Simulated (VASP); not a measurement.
# BaZrO3: single point with PBE

The system is BaZrO3.

```
Ba Zr O
1.0
     4.20852    0.00000    0.00000
     0.00000    4.20852    0.00000
     0.00000    0.00000    4.20852
Ba Zr O
1 1 3
Direct
  0.00000 0.00000 0.00000
  0.50000 0.50000 0.50000
  0.50000 0.50000 0.00000
  0.50000 0.00000 0.50000
  0.00000 0.50000 0.50000
```

| Quantity | Value |
| --- | --- |
| Program | VASP 6.6.1 |
| Task | single point |
| Functional | PBE |
| Potentials or basis | VASP PAW PBE potentials, release 64 (Ba_sv, Zr_sv, O_h) |
| Cutoff | 1340 eV |
| k mesh | 6 × 6 × 6 |
| Occupations | fermi-dirac, width 0.05 eV |
| Spin | no spin polarisation |

* Pressure: 2.9 GPa
* Band gap on the k mesh: 3.17 eV (least direct gap 3.40 eV)

Levels at points of the mesh, in eV from the valence-band top:
```tsv
k point	band 17	band 18	band 19	band 20	band 21	band 22	band 23	band 24
(0.00, 0.00, 0.00)	-0.97	-0.23	-0.23	-0.23	3.17	3.17	3.17	4.64
(0.50, 0.00, 0.00)	-1.71	-1.65	-0.47	-0.47	3.60	5.63	5.63	6.39
(0.50, 0.50, 0.00)	-0.93	-0.93	-0.81	-0.08	5.60	5.60	6.39	6.43
(0.50, 0.50, 0.50)	-2.53	0.00	0.00	0.00	5.94	5.94	5.94	6.90
```

Run time: 2.6 min on 1 thread of Intel(R) Xeon(R) Platinum 8259CL CPU @ 2.50GHz (Skylake/Cascade Lake), with other jobs on the host, peak memory 0.47 GiB.

Caveat: spin-orbit coupling is left out, which moves the levels of the heavy elements. A k mesh can miss the band edges.
